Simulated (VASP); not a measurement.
# TaS2 in VASP: single point with PBEsol

Aim: the single point of TaS2 with PBEsol.

Program: VASP 6.6.1. These are calculated values, not measurements. Logs are shortened: lines on timing, memory, paths and dates and some standing lists are left out, and cuts for length are marked.

**1. The cell of the first run**

The cell holds a slab with vacuum, 3 atoms: a = 3.252 Å, b = 3.252 Å, c = 24.920 Å, α = 90.00°, β = 90.00°, γ = 120.00°.

**2. Single point, PBEsol**

The input, INCAR:

```
SYSTEM = TaS2
  PREC = Accurate
  ENCUT = 400
  EDIFF = 1E-6
  ISMEAR = 0
  SIGMA = 0.04
  LREAL = .False.
  LASPH = .True.
  NELM = 120
  ALGO = Normal
  ISIF = 2
  LWAVE = .False.
  LCHARG = .True.
  LDIPOL = .True.
  IDIPOL = 3
  DIPOL = 0.5 0.5 0.375
  GGA = PS
  LELF = .True.
  LVHAR = .True.
  LVACPOTAV = .True.
  NBANDS = 18
  GGA_COMPAT = .False.
  NELMDL = -8
```

The input, KPOINTS:

```
Automatic mesh
0
Gamma
  12 12 1
  0 0 0
```

The input, POSCAR:

```
TaS2
1.0
    3.2521115893      0.0000000000      0.0000000000
   -1.6260557946      2.8164112523      0.0000000000
    0.0000000000      0.0000000000     24.9200000000
S Ta
2 1
Direct
    0.6666666667      0.3333333333      0.3122047147
    0.6666666667      0.3333333333      0.4384548066
    0.3333333333      0.6666666667      0.3754987259
```

Potentials or basis: VASP PAW PBE potentials, release 64 (S, Ta_pv).

Launch:

```sh
$ cat potpaw_PBE.64/S/POTCAR potpaw_PBE.64/Ta_pv/POTCAR > POTCAR
$ mpirun -np 1 vasp_std > vasp.out
```

OUTCAR:

```text
SYSTEM = TaS2
   PREC = Accurate
   ENCUT = 400
   EDIFF = 1E-6
   ISMEAR = 0
   LREAL = .False.
   LASPH = .True.
   NELM = 120
   ISIF = 2
   GGA = PS
   NELMDL = -8

 ion  position               nearest neighbor table
   1  0.667  0.333  0.312-   3 2.45   3 2.45   3 2.45
   2  0.667  0.333  0.438-   3 2.45   3 2.45   3 2.45
   3  0.333  0.667  0.375-   2 2.45   2 2.45   2 2.45   1 2.45   1 2.45   1 2.45

  LATTYP: Found a hexagonal cell.
 ALAT       =     3.2521115893
 C/A-ratio  =     7.6627136910

  Lattice vectors:

 A1 = (   3.2521115893,   0.0000000000,   0.0000000000)
 A2 = (  -1.6260557946,   2.8164112523,   0.0000000000)
 A3 = (   0.0000000000,   0.0000000000,  24.9200000000)

Analysis of symmetry for initial positions (statically):
=====================================================================
 Subroutine PRICEL returns:
 Original cell was already a primitive cell.

 Routine SETGRP: Setting up the symmetry group for a
 hexagonal supercell.

 Subroutine GETGRP returns: Found  6 space group operations
 (whereof  6 operations were pure point group operations)
 out of a pool of 24 trial point group operations.

The static configuration has the point symmetry C_3v.

Analysis of symmetry for dynamics (positions and initial velocities):
=====================================================================
 Subroutine PRICEL returns:
 Original cell was already a primitive cell.

 Routine SETGRP: Setting up the symmetry group for a
 hexagonal supercell.

 Subroutine GETGRP returns: Found  6 space group operations
 (whereof  6 operations were pure point group operations)
 out of a pool of 24 trial point group operations.

The dynamic configuration has the point symmetry C_3v.

 Subroutine INISYM returns: Found  6 space group operations
 (whereof  6 operations are pure point group operations),
 and found     1 'primitive' translations

----------------------------------------------------------------------------------------

                                     Primitive cell

  volume of cell :     228.2493

  direct lattice vectors                    reciprocal lattice vectors
     3.252111589  0.000000000  0.000000000     0.307492524  0.177530891  0.000000000
    -1.626055795  2.816411252  0.000000000     0.000000000  0.355061783  0.000000000
     0.000000000  0.000000000 24.920000000     0.000000000  0.000000000  0.040128411

  length of vectors
     3.252111589  3.252111589 24.920000000     0.355061783  0.355061783  0.040128411

  position of ions in fractional coordinates (direct lattice)
     0.666666667  0.333333333  0.312204715
     0.666666667  0.333333333  0.438454807
     0.333333333  0.666666667  0.375498726

  ion indices of the primitive-cell ions
   primitive index   ion index
                 1           1
                 2           2
                 3           3

----------------------------------------------------------------------------------------

 KPOINTS: Automatic mesh

Automatic generation of k-mesh.
 Grid dimensions read from file:
 generate k-points for:   12   12    1

 Generating k-lattice:

  Cartesian coordinates                     Fractional coordinates (reciprocal lattice)
     0.025624377  0.014794241  0.000000000     0.083333333  0.000000000  0.000000000
     0.000000000  0.029588482  0.000000000     0.000000000  0.083333333  0.000000000
     0.000000000  0.000000000  0.040128411     0.000000000  0.000000000  1.000000000

  Length of vectors
     0.029588482  0.029588482  0.040128411

  Shift w.r.t. Gamma in fractional coordinates (k-lattice)
     0.000000000  0.000000000  0.000000000

 Subroutine IBZKPT returns following result:
 ===========================================

 Found     19 irreducible k-points:

 Following reciprocal coordinates:
            Coordinates               Weight
  0.000000  0.000000  0.000000      1.000000
  0.083333  0.000000  0.000000      6.000000
  0.166667  0.000000  0.000000      6.000000
  0.250000  0.000000  0.000000      6.000000
  0.333333  0.000000  0.000000      6.000000
  0.416667  0.000000  0.000000      6.000000
[... 11 lines left out ...]
  0.333333  0.250000  0.000000     12.000000
  0.333333  0.333333  0.000000      2.000000
   k-points           NKPTS =     19   k-points in BZ     NKDIM =     19   number of bands    NBANDS=     18
   number of dos      NEDOS =    301   number of ions     NIONS =      3
   total plane-waves  NPLWV =  96768
   dimension x,y,z NGX =    24 NGY =   24 NGZ =  168
   dimension x,y,z NGXF=    48 NGYF=   48 NGZF=  336
   ions per type =               2   1
   NGX,Y,Z   is equivalent  to a cutoff of  12.27, 12.27, 11.21 a.u.
   NGXF,Y,Z  is equivalent  to a cutoff of  24.54, 24.54, 22.42 a.u.
 SYSTEM =  TaS2
   PREC   = accura    normal or accurate (medium, high low for compatibility)
   ISTART =      0    job   : 0-new  1-cont  2-samecut
   ICHARG =      2    charge: 1-file 2-atom 10-const
   ISPIN  =      1    spin polarized calculation?
   LNONCOLLINEAR =      F non collinear calculations
   LSORBIT =      F    spin-orbit coupling
   LASPH  =      T    aspherical Exc in radial PAW
   ENCUT  =  400.0 eV  29.40 Ry    5.42 a.u.   5.30  5.30 40.64*2*pi/ulx,y,z
   NELM   =    120;   NELMIN=  2; NELMDL= -8     # of ELM steps
   EDIFF  = 0.1E-05   stopping-criterion for ELM
   LREAL  =      F    real-space projection
   EDIFFG = 0.1E-04   stopping-criterion for IOM
   NSW    =      0    number of steps for IOM
   IBRION =     -1    ionic relax: 0-MD 1-quasi-New 2-CG
   NFREE  =      0    steps in history (QN), initial steepest desc. (CG)
   ISIF   =      2    stress and relaxation
   ISYM   =      2    0-nonsym 1-usesym 2-fastsym
   POTIM  = 0.5000    time-step for ionic-motion
   TEBEG  =    0.0;   TEEND  =   0.0 temperature during run
   PSTRESS=    0.0 pullay stress
   NELECT =      23.0000    total number of electrons
   NUPDOWN=      -1.0000    fix difference up-down
   EMIN   =  10.00;   EMAX   =-10.00  energy-range for DOS
   EFERMI =   0.00;   METHOD = LEGACY
   ISMEAR =     0;   SIGMA  =   0.04  broadening in eV -4-tet -1-fermi 0-gaus
   EFERMI_NEDOS =   21; number of points for ismear=-14 and -15
   IALGO  =     38    algorithm
   IMIX   =      4    mixing-type and parameters
     AMIX     =   0.40;   BMIX     =  1.00
     AMIX_MAG =   1.60;   BMIX_MAG =  1.00
  volume/ion in A,a.u.               =      76.08       513.43
  Fermi-wavevector in a.u.,A,eV,Ry     =   0.761812  1.439615  7.896236  0.580357
  Thomas-Fermi vector in A             =   1.861134
   LORBIT       =      0    0 simple, 1 ext, 2 COOP (PROOUT), +10 PAW based schemes
   GGA     = PS    functional components
   LHFCALC =     F    Hartree Fock is set to
   AEXX    =    0.0000 exact exchange contribution
   IVDW    =     0    specifies the selected vdW correction
   LEPSILON=     F    determine dielectric tensor
   LRPA    =     F    only Hartree local field effects (RPA)
 non-spin polarized calculation
 Gauss-broadening in eV      SIGMA  =   0.04
  energy-cutoff  :      400.00
  volume of cell :      228.25
 maximum number of plane-waves:      4181
 NGX is ok and might be reduce to    24
   NGX = 11   NGY = 11   NGZ = 81

 dipolmoment           0.000000      0.000000      0.000038 electrons x Angstroem

 number of electron      22.9999999 magnetization

 dipolmoment           0.000000      0.000000     -0.001020 electrons x Angstroem

 Free energy of the ion-electron system (eV)
  ---------------------------------------------------
  ext. energy  EPLUGINS =         0.00000000
  ---------------------------------------------------
  free energy    TOTEN  =       -24.57635139 eV

  energy without entropy =      -24.57467525  energy(sigma->0) =      -24.57551332

 E-fermi :  -3.2931     XC(G=0):  -3.0296

 val. band max:       -3.3069470792   @ k =   0.2500   0.0000   0.0000
 cond. band min:      -3.1728115081   @ k =   0.3333   0.1667   0.0000
 fundamental gap:      0.1341355710
 Fermi energy:        -3.2930519698

 k-point     1 :       0.0000    0.0000    0.0000
  band No.  band energies     occupation
      1     -37.5638      2.00000
      2     -37.3897      2.00000
      3     -37.3897      2.00000
      4     -17.4391      2.00000
      5     -15.8187      2.00000
      6      -9.0563      2.00000
[... 10 lines left out ...]
     17       1.7504      0.00000
     18       2.4168      0.00000

 k-point     2 :       0.0833    0.0000    0.0000
  band No.  band energies     occupation
      1     -37.5587      2.00000
      2     -37.4168      2.00000
      3     -37.3959      2.00000
      4     -17.3294      2.00000
      5     -15.7844      2.00000
      6      -8.9241      2.00000
[... 10 lines left out ...]
     17       2.1849      0.00000
     18       2.5521      0.00000

 k-point     3 :       0.1667    0.0000    0.0000
  band No.  band energies     occupation
      1     -37.5446      2.00000
      2     -37.4901      2.00000
      3     -37.4126      2.00000
      4     -17.0187      2.00000
      5     -15.6874      2.00000
      6      -8.5659      2.00000
[... 10 lines left out ...]
     17       2.8072      0.00000
     18       2.9384      0.00000

 k-point     4 :       0.2500    0.0000    0.0000
  band No.  band energies     occupation
      1     -37.5885      2.00000
      2     -37.5253      2.00000
      3     -37.4353      2.00000
      4     -16.5621      2.00000
      5     -15.5456      2.00000
      6      -8.1923      2.00000
[... 270 lines left out ...]
      4     -15.4878      2.00000
      5     -15.1968      2.00000
      6      -8.4025      2.00000
[... 10 lines left out ...]
     17       4.0506      0.00000
     18       5.0189      0.00000

 k-point    18 :       0.3333    0.2500    0.0000
  band No.  band energies     occupation
      1     -37.7132      2.00000
      2     -37.5939      2.00000
      3     -37.4795      2.00000
      4     -15.2598      2.00000
      5     -15.1171      2.00000
      6      -8.3668      2.00000
[... 10 lines left out ...]
     17       3.5949      0.00000
     18       4.8704      0.00000

 k-point    19 :       0.3333    0.3333    0.0000
  band No.  band energies     occupation
      1     -37.6837      2.00000
      2     -37.6397      2.00000
      3     -37.4769      2.00000
      4     -15.1774      2.00000
      5     -15.0825      2.00000
      6      -8.4078      2.00000
[... 10 lines left out ...]
     17       3.8797      0.00000
     18       4.2711      0.00000

------------------------ aborting loop because EDIFF is reached ----------------------------------------

  FORCE on cell =-STRESS in cart. coord.  units (eV):
  Direction    XX          YY          ZZ          XY          YZ          ZX
  --------------------------------------------------------------------------------------
  -------------------------------------------------------------------------------------
  Total        1.3755050      1.3755050     -0.0190712      0.0000000      0.0000000      0.0000000
  in kB        9.6552427      9.6552427     -0.1338686      0.0000000      0.0000000      0.0000000
  external PRESSURE =       6.3922056 kB  Pullay stress =       0.0000000 kB

 VOLUME and BASIS-vectors are now :
 -----------------------------------------------------------------------------
  energy-cutoff  :      400.00
  volume of cell :      228.25
      direct lattice vectors                 reciprocal lattice vectors
     3.252111589  0.000000000  0.000000000     0.307492524  0.177530891  0.000000000
    -1.626055795  2.816411252  0.000000000     0.000000000  0.355061783  0.000000000
     0.000000000  0.000000000 24.920000000     0.000000000  0.000000000  0.040128411

 POSITION                                       TOTAL-FORCE (eV/Angst)
 -----------------------------------------------------------------------------------
      1.62606      0.93880      7.78014        -0.000000      0.000000      0.050520
      1.62606      0.93880     10.92629         0.000000     -0.000000      0.054636
     -0.00000      1.87761      9.35743        -0.000000      0.000000     -0.105156
 -----------------------------------------------------------------------------------
    total drift:                               -0.000000      0.000000      0.000491

  FREE ENERGIE OF THE ION-ELECTRON SYSTEM (eV)
  ---------------------------------------------------
  free  energy   TOTEN  =       -24.5763513895 eV

  energy  without entropy=      -24.5746752534  energy(sigma->0) =      -24.57551332

 vacuum level on the upper side and lower side of the slab         2.638         2.659
```

It took 82 s on 1 thread of Intel Xeon Platinum 8259CL at 2.50GHz (Skylake/Cascade Lake), shared host; peak memory 0.31 GiB.

Results:

| Quantity | Value |
| --- | --- |
| Free energy | -24.5764 eV |
| Largest force | 0.105 eV/Å |
| Band gap on the k mesh | zero (an odd number of electrons rules out a gap without spin polarisation) |

Forces on the atoms (eV/Å):
```
S    0.000  0.000  0.051
S    0.000  0.000  0.055
Ta   0.000  0.000 -0.105
```

Caveat: the PAW data sets were made with another functional, which shifts forces and pressure a little; spin-orbit coupling is left out, which moves the levels of the heavy elements.
